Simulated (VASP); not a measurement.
Al15GaO23 (a cell with a defect), 39 atoms in the cell. The cell holds a defect, 39 atoms: a = 5.181 Å, b = 10.361 Å, c = 10.361 Å, α = 55.29°, β = 55.29°, γ = 55.29°. 

| Item | Value |
| --- | --- |
| Program | VASP 6.6.1 |
| Task | single point |
| Functional | PBE |
| Potentials or basis | VASP PAW PBE potentials, release 64 (Al, Ga_d, O) |
| Cutoff | 520 eV |
| k mesh | 1 × 1 × 1 |
| Occupations | fermi-dirac, width 0.01 eV |
| Spin | no spin polarisation |
| Dipole correction | no |
| Charge | 2 |
| Further INCAR settings | LREAL = Auto; ALGO = Normal; EDIFF = 1e-06; NBANDS = 123; NELECT = 194.0 |

Potentials or basis: VASP PAW PBE potentials, release 64 (Al, Ga_d, O).

Run with:

```bash
$ cat potpaw_PBE.64/Al/POTCAR potpaw_PBE.64/Ga_d/POTCAR potpaw_PBE.64/O/POTCAR > POTCAR
$ mpirun -np 1 vasp_gam > vasp.out
```

Hardware: 1 thread of Intel Xeon 8481C, with other jobs on the host.

Estimate the wall time of this run.

It took 3.4 min on 1 thread of Intel Xeon 8481C, with other jobs on the host, peak memory 0.53 GiB. Counts: scf iterations 16, k points 1.
